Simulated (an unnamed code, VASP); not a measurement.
# SbP3S4 in VASP and in the unnamed code

Contents of INCAR:

```
SYSTEM = SbP3S4
ALGO = Normal
EDIFF = 1E-6
EDIFFG = -0.04
ENCUT = 600
GGA = PE
IBRION = 2
ISIF = 3
ISMEAR = 0
LASPH = .True.
LCHARG = .False.
LREAL = .False.
LWAVE = .False.
NELM = 100
NSW = 90
PREC = Accurate
SIGMA = 0.1
```

Contents of KPOINTS:

```
k-points
0
Gamma
  4 4 4
  0 0 0
```

The input POSCAR:

```
SbP3S4
1.0
    5.7305650409      0.0000000000      0.0000000000
    0.0000000000      5.7305650409      0.0000000000
    0.0000000000      0.0000000000      5.7305650409
Sb P S
1 3 4
Direct
    0.0000000000      0.0000000000      0.0000000000
    0.5000000000      0.0000000000      0.0000000000
    0.0000000000      0.5000000000      0.0000000000
    0.0000000000      0.0000000000      0.5000000000
    0.2350000000      0.2350000000      0.2350000000
    0.2350000000      0.7650000000      0.7650000000
    0.7650000000      0.7650000000      0.2350000000
    0.7650000000      0.2350000000      0.7650000000
```

Input for the unnamed code:

```yaml
crystal:
  lattice:
    - [5.7305650409, 0.0, 0.0]
    - [0.0, 5.7305650409, 0.0]
    - [0.0, 0.0, 5.7305650409]
  atoms:
    - { symbol: Sb, position: [0.0, 0.0, 0.0] }
    - { symbol: P, position: [0.5, 0.0, 0.0] }
    - { symbol: P, position: [0.0, 0.5, 0.0] }
    - { symbol: P, position: [0.0, 0.0, 0.5] }
    - { symbol: S, position: [0.235, 0.235, 0.235] }
    - { symbol: S, position: [0.235, 0.765, 0.765] }
    - { symbol: S, position: [0.765, 0.765, 0.235] }
    - { symbol: S, position: [0.765, 0.235, 0.765] }
basis:
  ecutwfc: 420
kpoints:
  mp_grid: { grid: [4, 4, 4] }
hamiltonian:
  xc: pbe
scf:
  occupations: { method: gaussian, width: 0.1 }
  lower_state_search: "off"
output:
  forces: true
  stress: true
  eigenvalues: true
relax:
  adjacent_minimum: "off"
  f_tol: 0.04
  max_steps: 70
  cell: { stress_tol: 0.4 }
```

Alike in both runs: task relaxation of cell and atoms; functional PBE; k mesh 4 × 4 × 4; occupations gaussian, width 0.1 eV; no spin polarisation.

|  | VASP | unnamed code |
| --- | --- | --- |
| version | VASP 6.6.1 | unnamed code |
| potentials or method | VASP PAW PBE potentials, release 64 (Sb, P, S), cutoff 600 eV | scalar-relativistic, plane waves, PAW |
| valence electrons in the cell | 44 | 54 |

```tsv
	VASP	unnamed code	unnamed code less VASP
gap on the k mesh at the Fermi level, each at its own relaxed structure (eV)	none	none	-
relaxed volume (Å³/atom)	31.58	31.27	-0.306
relaxed cell length with the largest relative difference (Å)	6.322	6.301	-0.0205
```

A gap of «none» marks a metal or a gap that the smearing closes. VASP's potentials hold 44 valence electrons a cell and the unnamed code's 54, so a difference there can come from the potentials and not from the codes.

Neither program's run includes spin-orbit coupling. Noted on VASP's run: the volume moved by over 15 %.

Run times:

|  | VASP | unnamed code |
| --- | --- | --- |
| wall time | not given | 34 s |
| run on | 1 core | 1 thread |
| processor | virtual AMD Turin | Arm Neoverse V2 |
| launch command | `mpirun -np 1 vasp_std > vasp.out` | `dft run input.yaml --threads 1 --pin off --max-ram 2560MiB --backend cpu --events-out ev --progress --plain --runs-dir out` |

Each time is that of a single run on a shared host, so it is rough. The unnamed code's time covers its whole relaxation, of 5 steps. The unnamed code was a development build.
